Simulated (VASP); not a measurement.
The system is CaSe.

```
CELL_PARAMETERS angstrom
-0.10132 2.95524 2.95524
2.95524 -0.10132 2.95524
2.95524 2.95524 -0.10132
ATOMIC_POSITIONS crystal
Ca 0.00000 0.00000 0.00000
Se 0.50000 0.50000 0.50000
```

This cell differs from its parent crystal: epitaxial 111 strain +3.0%.

Base run:

| Property | Result |
| --- | --- |
| Program | VASP 6.6.1 |
| Functional | r2SCAN |
| Potentials or basis | VASP PAW PBE potentials, release 64 (Ca_sv, Se) |
| Cutoff | 520 eV |
| k mesh | 8 × 8 × 8 |
| Occupations | gaussian, width 0.01 eV |
| Spin | no spin polarisation |

Its results: band gap on the k mesh 2.41 eV (least direct gap 3.35 eV); pressure -1.6 GPa.

Question: The run is repeated on the same cell with these changes: functional from r2SCAN to PBE; occupations from gaussian, width 0.01 eV to fermi-dirac, width 0.02 eV. What comes out?

Answer: Band gap on the k mesh 1.95 eV (least direct gap 2.86 eV); pressure -1.1 GPa.

Caveats: the PAW data sets were made with another functional, which shifts forces and pressure a little (at least some runs).

A k mesh can miss the band edges.

Wall times with 2 atoms in the input: PBE single point, 54 s; r2SCAN single point, 4.2 min. They ran on one MPI rank of virtual AMD Turin. Launch command: `mpirun -np 1 vasp_std > vasp.out`. Each time covers all that its run computed. The hosts were shared, so the times are rough.
